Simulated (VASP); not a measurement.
# CuI in VASP: further runs

The runs below take CuI through single point, with PBE, r2SCAN.

Program: VASP 6.6.1. These are calculated values, not measurements. Logs are shortened: lines on timing, memory, paths and dates and some standing lists are left out, and cuts for length are marked.

### 1 The cell of the first run

The structure is tetragonal, space group I-4m2 (No. 119). Conventional cell: a = 4.260 Å, b = 4.260 Å, c = 5.994 Å, α = 90.00°, β = 90.00°, γ = 90.00°. Within 3.4 Å of Cu (site symmetry -4m2) lie 4 I at 2.60 Å. I (site symmetry -4m2) has 4 Cu at 2.60 Å within 3.4 Å.

### 2 Single point, PBE (uniaxial x strain -0.5%)

Contents of INCAR:

```
SYSTEM = CuI
ALGO = Normal
EDIFF = 1E-6
ENCUT = 520
GGA = PE
ISIF = 2
ISMEAR = -1
LASPH = .TRUE.
LCHARG = .FALSE.
LREAL = .FALSE.
LWAVE = .FALSE.
NBANDS = 16
NELM = 100
PREC = Accurate
SIGMA = 0.02
```

Contents of KPOINTS:

```
k-points
0
G
  8 8 8
  0 0 0
```

Contents of POSCAR:

```
CuI
1.0
    0.0000000000      3.0120290779      3.0120290779
    2.9969689325      0.0000000000      3.0120290779
    2.9969689325      3.0120290779      0.0000000000
Cu I
1 1
Direct
    0.0000000000      0.0000000000      0.0000000000
    0.2500000000      0.2500000000      0.2500000000
```

Potentials or basis: VASP PAW PBE potentials, release 64 (Cu, I).

Run with:

```bash
> cat potpaw_PBE.64/Cu/POTCAR potpaw_PBE.64/I/POTCAR > POTCAR
> mpirun -np 1 vasp_std > vasp.out
```

OUTCAR:

```text
SYSTEM = CuI
   EDIFF = 1E-6
   ENCUT = 520
   GGA = PE
   ISIF = 2
   ISMEAR = -1
   LASPH = .TRUE.
   LREAL = .FALSE.
   NELM = 100
   PREC = Accurate

 ion  position               nearest neighbor table
   1  0.000  0.000  0.000-   2 2.60   2 2.60   2 2.60   2 2.60
   2  0.250  0.250  0.250-   1 2.60   1 2.60   1 2.60   1 2.60

  LATTYP: Found a body centered tetragonal cell.
 ALAT       =     4.2596523722
 C/A-ratio  =     1.4071424946

  Lattice vectors:

 A1 = (  -2.9969689325,   0.0000000000,  -3.0120290779)
 A2 = (  -2.9969689325,   0.0000000000,   3.0120290779)
 A3 = (   2.9969689325,   3.0120290779,   0.0000000000)

Analysis of symmetry for initial positions (statically):
=====================================================================
 Subroutine PRICEL returns:
 Original cell was already a primitive cell.

 Routine SETGRP: Setting up the symmetry group for a
 body centered tetragonal supercell.

 Subroutine GETGRP returns: Found  8 space group operations
 (whereof  8 operations were pure point group operations)
 out of a pool of 16 trial point group operations.

The static configuration has the point symmetry D_2d.

Analysis of symmetry for dynamics (positions and initial velocities):
=====================================================================
 Subroutine PRICEL returns:
 Original cell was already a primitive cell.

 Routine SETGRP: Setting up the symmetry group for a
 body centered tetragonal supercell.

 Subroutine GETGRP returns: Found  8 space group operations
 (whereof  8 operations were pure point group operations)
 out of a pool of 16 trial point group operations.

The dynamic configuration has the point symmetry D_2d.

 Subroutine INISYM returns: Found  8 space group operations
 (whereof  8 operations are pure point group operations),
 and found     1 'primitive' translations

----------------------------------------------------------------------------------------

                                     Primitive cell

  volume of cell :      54.3789

  direct lattice vectors                    reciprocal lattice vectors
     0.000000000  3.012029078  3.012029078    -0.166835230  0.166001053  0.166001053
     2.996968933  0.000000000  3.012029078     0.166835230 -0.166001053  0.166001053
     2.996968933  3.012029078  0.000000000     0.166835230  0.166001053 -0.166001053

  length of vectors
     4.259652372  4.249016586  4.249016586     0.288004676  0.288004676  0.288004676

  position of ions in fractional coordinates (direct lattice)
     0.000000000  0.000000000  0.000000000
     0.250000000  0.250000000  0.250000000

  ion indices of the primitive-cell ions
   primitive index   ion index
                 1           1
                 2           2

----------------------------------------------------------------------------------------

 KPOINTS: k-points

Automatic generation of k-mesh.
 Grid dimensions read from file:
 generate k-points for:    8    8    8

 Generating k-lattice:

  Cartesian coordinates                     Fractional coordinates (reciprocal lattice)
    -0.020854404  0.020750132  0.020750132     0.125000000  0.000000000  0.000000000
     0.020854404 -0.020750132  0.020750132     0.000000000  0.125000000  0.000000000
     0.020854404  0.020750132 -0.020750132     0.000000000  0.000000000  0.125000000

  Length of vectors
     0.036000584  0.036000584  0.036000584

  Shift w.r.t. Gamma in fractional coordinates (k-lattice)
     0.000000000  0.000000000  0.000000000

 Subroutine IBZKPT returns following result:
 ===========================================

 Found     59 irreducible k-points:

 Following reciprocal coordinates:
            Coordinates               Weight
  0.000000  0.000000  0.000000      1.000000
  0.125000  0.000000  0.000000      8.000000
  0.250000  0.000000  0.000000      8.000000
  0.375000  0.000000  0.000000      8.000000
  0.500000  0.000000  0.000000      4.000000
  0.125000  0.125000  0.000000      4.000000
[... 16 lines left out ...]
  0.250000  0.125000  0.125000      4.000000
  0.375000  0.125000  0.125000      8.000000
 [... further k-points ...]
   k-points           NKPTS =     59   k-points in BZ     NKDIM =     59   number of bands    NBANDS=     16
   number of dos      NEDOS =    301   number of ions     NIONS =      2
   total plane-waves  NPLWV =  32768
   dimension x,y,z NGX =    32 NGY =   32 NGZ =   32
   dimension x,y,z NGXF=    64 NGYF=   64 NGZF=   64
   ions per type =               1   1
   NGX,Y,Z   is equivalent  to a cutoff of  12.49, 12.52, 12.52 a.u.
   NGXF,Y,Z  is equivalent  to a cutoff of  24.98, 25.04, 25.04 a.u.
 SYSTEM =  CuI
   PREC   = accura    normal or accurate (medium, high low for compatibility)
   ISTART =      0    job   : 0-new  1-cont  2-samecut
   ICHARG =      2    charge: 1-file 2-atom 10-const
   ISPIN  =      1    spin polarized calculation?
   LNONCOLLINEAR =      F non collinear calculations
   LSORBIT =      F    spin-orbit coupling
   LASPH  =      T    aspherical Exc in radial PAW
   ENCUT  =  520.0 eV  38.22 Ry    6.18 a.u.   7.92  7.90  7.90*2*pi/ulx,y,z
   NELM   =    100;   NELMIN=  2; NELMDL= -5     # of ELM steps
   EDIFF  = 0.1E-05   stopping-criterion for ELM
   LREAL  =      F    real-space projection
   EDIFFG = 0.1E-04   stopping-criterion for IOM
   NSW    =      0    number of steps for IOM
   IBRION =     -1    ionic relax: 0-MD 1-quasi-New 2-CG
   NFREE  =      0    steps in history (QN), initial steepest desc. (CG)
   ISIF   =      2    stress and relaxation
   ISYM   =      2    0-nonsym 1-usesym 2-fastsym
   POTIM  = 0.5000    time-step for ionic-motion
   TEBEG  =    0.0;   TEEND  =   0.0 temperature during run
   PSTRESS=    0.0 pullay stress
   NELECT =      18.0000    total number of electrons
   NUPDOWN=      -1.0000    fix difference up-down
   EMIN   =  10.00;   EMAX   =-10.00  energy-range for DOS
   EFERMI =   0.00;   METHOD = LEGACY
   ISMEAR =    -1;   SIGMA  =   0.02  broadening in eV -4-tet -1-fermi 0-gaus
   EFERMI_NEDOS =   21; number of points for ismear=-14 and -15
   IALGO  =     38    algorithm
   IMIX   =      4    mixing-type and parameters
     AMIX     =   0.40;   BMIX     =  1.00
     AMIX_MAG =   1.60;   BMIX_MAG =  1.00
  volume/ion in A,a.u.               =      27.19       183.48
  Fermi-wavevector in a.u.,A,eV,Ry     =   1.132458  2.140036 17.448946  1.282461
  Thomas-Fermi vector in A             =   2.269159
   LORBIT       =      0    0 simple, 1 ext, 2 COOP (PROOUT), +10 PAW based schemes
   GGA     = PE    functional components
   LHFCALC =     F    Hartree Fock is set to
   AEXX    =    0.0000 exact exchange contribution
   IVDW    =     0    specifies the selected vdW correction
   LEPSILON=     F    determine dielectric tensor
   LRPA    =     F    only Hartree local field effects (RPA)
 non-spin polarized calculation
  energy-cutoff  :      520.00
  volume of cell :       54.38
 maximum number of plane-waves:      1476
   NGX = 15   NGY = 15   NGZ = 15

 number of electron      18.0000015 magnetization

 Free energy of the ion-electron system (eV)
  ---------------------------------------------------
  ext. energy  EPLUGINS =         0.00000000
  ---------------------------------------------------
  free energy    TOTEN  =        -5.55444967 eV

  energy without entropy =       -5.55444967  energy(sigma->0) =       -5.55444967

 E-fermi :   5.1141     XC(G=0):  -9.0504

 val. band max:        4.7018462204   @ k =   0.0000   0.0000   0.0000
 cond. band min:       5.9053829677   @ k =   0.0000   0.0000   0.0000
 fundamental gap:      1.2035367473
 Fermi energy:         5.1140543095

 k-point     1 :       0.0000    0.0000    0.0000
  band No.  band energies     occupation
      1      -9.4433      2.00000
      2       0.9449      2.00000
      3       0.9449      2.00000
      4       0.9508      2.00000
      5       2.7413      2.00000
      6       2.7457      2.00000
[... 8 lines left out ...]
     15      14.2810      0.00000
     16      14.3536      0.00000

 k-point     2 :       0.1250    0.0000    0.0000
  band No.  band energies     occupation
      1      -9.3666      2.00000
      2       0.6503      2.00000
      3       0.9507      2.00000
      4       0.9564      2.00000
      5       2.7351      2.00000
      6       2.7390      2.00000
[... 8 lines left out ...]
     15      13.6522      0.00000
     16      13.6809      0.00000

 k-point     3 :       0.2500    0.0000    0.0000
  band No.  band energies     occupation
      1      -9.1697      2.00000
      2      -0.0603      2.00000
      3       0.9614      2.00000
      4       0.9715      2.00000
      5       2.7326      2.00000
      6       2.7350      2.00000
[... 8 lines left out ...]
     15      13.4416      0.00000
     16      13.6295      0.00000

 k-point     4 :       0.3750    0.0000    0.0000
  band No.  band energies     occupation
      1      -8.9526      2.00000
      2      -0.7530      2.00000
      3       0.9666      2.00000
      4       0.9815      2.00000
      5       2.7540      2.00000
      6       2.7544      2.00000
[... 8 lines left out ...]
     15      14.3678      0.00000
     16      14.3815      0.00000
[... 324 lines left out ...]
 k-point    22 :       0.0000    0.1250    0.1250
  band No.  band energies     occupation
      1      -9.3404      2.00000
      2       0.6170      2.00000
      3       0.9281      2.00000
      4       0.9281      2.00000
      5       2.7127      2.00000
      6       2.7547      2.00000
[... 8 lines left out ...]
     15      14.1208      0.00000
     16      14.4381      0.00000

 k-point    23 :       0.2500    0.1250    0.1250
  band No.  band energies     occupation
      1      -9.2499      2.00000
      2       0.2922      2.00000
      3       0.8802      2.00000
      4       0.9777      2.00000
      5       2.7082      2.00000
      6       2.7530      2.00000
[... 8 lines left out ...]
     15      13.6483      0.00000
     16      14.7010      0.00000

 k-point    24 :       0.3750    0.1250    0.1250
  band No.  band energies     occupation
      1      -9.0436      2.00000
      2      -0.3084      2.00000
      3       0.7827      2.00000
      4       0.9893      2.00000
      5       2.7026      2.00000
      6       2.7662      2.00000
[... 8 lines left out ...]
     15      14.2972      0.00000
     16      15.1174      0.00000

 [... further k-points ...]
[... 5 lines left out ...]
  --------------------------------------------------------------------------------------
  -------------------------------------------------------------------------------------
  Total        0.4825317      0.4534820      0.4534820      0.0000000      0.0000000      0.0000000
  in kB       14.2169325     13.3610351     13.3610351      0.0000000      0.0000000      0.0000000
  external PRESSURE =      13.6463342 kB  Pullay stress =       0.0000000 kB

 VOLUME and BASIS-vectors are now :
 -----------------------------------------------------------------------------
  energy-cutoff  :      520.00
  volume of cell :       54.38
      direct lattice vectors                 reciprocal lattice vectors
     0.000000000  3.012029078  3.012029078    -0.166835230  0.166001053  0.166001053
     2.996968933  0.000000000  3.012029078     0.166835230 -0.166001053  0.166001053
     2.996968933  3.012029078  0.000000000     0.166835230  0.166001053 -0.166001053

 POSITION                                       TOTAL-FORCE (eV/Angst)
 -----------------------------------------------------------------------------------
      0.00000      0.00000      0.00000         0.000000     -0.000000      0.000000
      1.49848      1.50601      1.50601        -0.000000      0.000000      0.000000
 -----------------------------------------------------------------------------------
    total drift:                               -0.000001     -0.000001     -0.000001

  FREE ENERGIE OF THE ION-ELECTRON SYSTEM (eV)
  ---------------------------------------------------
  free  energy   TOTEN  =        -5.5544496683 eV

  energy  without entropy=       -5.5544496683  energy(sigma->0) =       -5.55444967
```

It took 38 s on 1 thread of Intel Xeon 6975P-C (Granite Rapids), shared host; peak memory 0.19 GiB.

What came out:

| Item | Value |
| --- | --- |
| Free energy | -5.5544 eV |
| Pressure | 1.4 GPa |
| Band gap on the k mesh | 1.20 eV |

Stress tensor (GPa, compression positive):
```
1.42 0.00 0.00
0.00 1.34 0.00
0.00 0.00 1.34
```

Levels at points of the mesh, in eV from the valence-band top:
```tsv
k point	band 6	band 7	band 8	band 9	band 10	band 11	band 12	band 13
(0.00, 0.00, 0.00)	-1.96	-0.01	-0.01	0.00	1.20	4.84	4.84	4.85
(0.50, 0.00, 0.00)	-1.93	-1.88	-0.76	-0.75	2.17	5.37	5.40	7.44
(0.50, 0.50, 0.00)	-1.90	-1.87	-1.59	-1.58	2.67	2.90	9.34	9.86
(0.00, 0.50, 0.50)	-1.89	-1.87	-1.59	-1.59	2.65	2.86	9.38	9.88
```

Caveat: the cell differs from its parent crystal (uniaxial x strain -0.5%); spin-orbit coupling is left out, which moves the levels of the heavy elements.

### 3 Single point, PBE (uniaxial z strain +5.0%)

Contents of INCAR:

```
PREC     = Accurate       # precision mode
ENCUT    = 520            # plane-wave cutoff, eV
EDIFF    = 1E-6           # SCF threshold, eV
ISMEAR   = -1             # smearing method
SIGMA    = 0.02           # smearing width, eV
LREAL    = F              # projectors in reciprocal space
LASPH    = T              # aspherical terms in the spheres
NELM     = 100            # most SCF steps
ALGO     = Normal         # electronic algorithm
ISIF     = 2              # what is computed and relaxed
LWAVE    = F              # write WAVECAR
LCHARG   = F              # write CHGCAR
GGA      = PE             # functional
NBANDS   = 16             # bands
```

Contents of KPOINTS:

```
Automatic mesh
0
Gamma
  8 8 8
```

Contents of POSCAR:

```
CuI
1.0
    0.0000000000      3.0120290779      3.1626305317
    3.0120290779      0.0000000000      3.1626305317
    3.0120290779      3.0120290779      0.0000000000
Cu I
1 1
Direct
    0.0000000000      0.0000000000      0.0000000000
    0.2500000000      0.2500000000      0.2500000000
```

Potentials or basis: VASP PAW PBE potentials, release 64 (Cu, I).

Run with:

```bash
> cat potpaw_PBE.64/Cu/POTCAR potpaw_PBE.64/I/POTCAR > POTCAR
> mpirun -np 1 vasp_std > vasp.out
```

It took 30 s on 1 thread of Intel Xeon 6975P-C (Granite Rapids), shared host; peak memory 0.2 GiB.

It converged, with:

```
Free energy            : -5.5547 eV
Pressure               : -0.7 GPa
Band gap on the k mesh : 1.04 eV
```

Stress tensor (GPa, compression positive):
```
-0.41  0.00  0.00
 0.00 -0.41  0.00
 0.00  0.00 -1.34
```

Levels at points of the mesh, in eV from the valence-band top:
| k point | band 5 | band 6 | band 7 | band 8 | band 9 | band 10 | band 11 | band 12 | band 13 | band 14 |
| --- | --- | --- | --- | --- | --- | --- | --- | --- | --- | --- |
| (0.00, 0.00, 0.00) | -1.77 | -1.73 | -0.09 | 0.00 | 0.00 | 1.04 | 4.85 | 4.92 | 4.92 | 8.11 |
| (0.50, 0.00, 0.00) | -1.73 | -1.73 | -1.68 | -0.72 | -0.65 | 2.09 | 5.27 | 5.58 | 7.33 | 8.96 |
| (0.50, 0.50, 0.00) | -1.80 | -1.73 | -1.67 | -1.41 | -1.41 | 2.89 | 3.12 | 8.70 | 9.61 | 9.61 |
| (0.50, 0.00, 0.50) | -1.76 | -1.71 | -1.65 | -1.46 | -1.38 | 2.70 | 2.78 | 9.07 | 9.34 | 9.63 |

Caveat: the cell differs from its parent crystal (uniaxial z strain +5.0%); spin-orbit coupling is left out, which moves the levels of the heavy elements.

### 4 Single point, PBE (epitaxial 111 strain -0.5%)

Edit INCAR of step 3 so:

```diff
@@ -7,3 +7,3 @@
 LASPH    = T              # aspherical terms in the spheres
-NELM     = 100            # most SCF steps
+NELM     = 80             # most SCF steps
 ALGO     = Normal         # electronic algorithm
```

KPOINTS is that of step 3.

Contents of POSCAR:

```
CuI
1.0
    0.0176845497      3.0146534822      3.0146534822
    3.0146534822      0.0176845497      3.0146534822
    3.0146534822      3.0146534822      0.0176845497
Cu I
1 1
Direct
    0.0006916584      0.0006916584      0.0006916584
    0.2493083416      0.2493083416      0.2493083416
```

Run with:

```bash
> cat potpaw_PBE.64/Cu/POTCAR potpaw_PBE.64/I/POTCAR > POTCAR
> mpirun -np 1 vasp_std > vasp.out
```

Wall time 36 s (1 thread of Intel Xeon 6975P-C (Granite Rapids), shared host); peak memory 0.2 GiB.

Results (log left out):

```yaml
Free_energy: -5.5535 eV
Pressure: 1.4 GPa
Band_gap_on_the_k_mesh: 1.21 eV
```

Stress tensor (GPa, compression positive):
```
 1.42 -0.13 -0.13
-0.13  1.42 -0.13
-0.13 -0.13  1.42
```

Levels at points of the mesh, in eV from the valence-band top:
| k point | band 7 | band 8 | band 9 | band 10 | band 11 | band 12 |
| --- | --- | --- | --- | --- | --- | --- |
| (0.00, 0.00, 0.00) | -0.01 | 0.00 | 0.00 | 1.21 | 4.78 | 4.87 |
| (0.50, 0.00, 0.00) | -1.88 | -0.77 | -0.74 | 2.16 | 5.36 | 5.38 |
| (0.50, 0.50, 0.00) | -1.87 | -1.60 | -1.58 | 2.65 | 2.90 | 9.35 |
| (0.50, 0.50, 0.50) | -1.90 | -0.75 | -0.75 | 2.23 | 5.43 | 5.43 |

Caveat: the cell differs from its parent crystal (epitaxial 111 strain -0.5%); spin-orbit coupling is left out, which moves the levels of the heavy elements.

### 5 Single point, r2SCAN (uniaxial x strain -0.5%)

Contents of POSCAR:

```
CuI
1.0
    0.0000000000      3.0120290779      3.0120290779
    2.9969689325      0.0000000000      3.0120290779
    2.9969689325      3.0120290779      0.0000000000
Cu I
1 1
Direct
    0.0000000000      0.0000000000      0.0000000000
    0.2500000000      0.2500000000      0.2500000000
```

Contents of INCAR.step1:

```
SYSTEM = CuI
  ALGO = Normal
  EDIFF = 1E-4
  ENCUT = 520
  GGA = PE
  ISMEAR = 0
  LASPH = .True.
  LCHARG = .False.
  LREAL = .False.
  LWAVE = .True.
  NBANDS = 16
  NELM = 60
  PREC = Accurate
  SIGMA = 0.01
```

Contents of INCAR.step2:

```
SYSTEM = CuI
  ALGO = Normal
  EDIFF = 1E-7
  ENCUT = 520
  ISIF = 2
  ISMEAR = 0
  ISTART = 1
  LASPH = .True.
  LCHARG = .False.
  LMIXTAU = .True.
  LREAL = .False.
  LWAVE = .False.
  METAGGA = R2SCAN
  NBANDS = 16
  NELM = 60
  PREC = Accurate
  SIGMA = 0.01
```

Contents of KPOINTS:

```
k-points
0
Gamma
  8 8 8
  0 0 0
```

Run with:

```bash
> cat potpaw_PBE.64/Cu/POTCAR potpaw_PBE.64/I/POTCAR > POTCAR
> cp INCAR.step1 INCAR
> mpirun -np 1 vasp_std > vasp.out
> cp INCAR.step2 INCAR
> mpirun -np 1 vasp_std > vasp.out
```

Wall time 1.7 min (1 thread of Intel Xeon 6975P-C (Granite Rapids), shared host); peak memory 0.21 GiB.

It converged, with:

```
Free energy            : -35.7953 eV
Pressure               : 0.2 GPa
Band gap on the k mesh : 1.68 eV
```

Stress tensor (GPa, compression positive):
```
0.22 0.00 0.00
0.00 0.14 0.00
0.00 0.00 0.14
```

Levels at points of the mesh, in eV from the valence-band top:
```tsv
k point	band 5	band 6	band 7	band 8	band 9	band 10	band 11	band 12	band 13	band 14
(0.00, 0.00, 0.00)	-1.95	-1.94	-0.01	-0.01	0.00	1.68	5.21	5.21	5.21	8.69
(0.50, 0.00, 0.00)	-1.92	-1.91	-1.88	-0.76	-0.75	2.56	5.70	5.74	7.76	9.78
(0.50, 0.50, 0.00)	-1.99	-1.87	-1.85	-1.60	-1.59	2.90	3.18	9.96	10.51	10.55
(0.00, 0.50, 0.50)	-1.98	-1.86	-1.85	-1.59	-1.59	2.87	3.14	10.00	10.53	10.53
```

Caveat: the cell differs from its parent crystal (uniaxial x strain -0.5%); the PAW data sets were made with another functional, which shifts forces and pressure a little; spin-orbit coupling is left out, which moves the levels of the heavy elements.

### 6 Summary

| level | cell | smearing | gap on the mesh (eV) | pressure (GPa) |
| --- | --- | --- | --- | --- |
| PBE | a = 4.260, b = 4.249, c = 4.249 Å, angles 60.2, 59.9, 59.9°, 2 atoms | fermi-dirac 0.02 eV | 1.20 | 1.4 |
| PBE | a = 4.367, b = 4.367, c = 4.260 Å, angles 60.8, 60.8, 58.4°, 2 atoms | fermi-dirac 0.02 eV | 1.04 | -0.7 |
| PBE | a = 4.263 Å, angles 59.6°, 2 atoms | fermi-dirac 0.02 eV | 1.21 | 1.4 |
| r2SCAN | a = 4.260, b = 4.249, c = 4.249 Å, angles 60.2, 59.9, 59.9°, 2 atoms | gaussian 0.01 eV | 1.68 | 0.2 |

Alike in all rows: task single point; potentials or basis VASP PAW PBE potentials, release 64 (Cu, I); no spin polarisation; k mesh 8 × 8 × 8; cutoff (eV) 520.

Caveats: spin-orbit coupling is left out, which moves the levels of the heavy elements; the PAW data sets were made with another functional, which shifts forces and pressure a little (at least some runs).

Absolute energies hang on the potentials; compare differences alone.
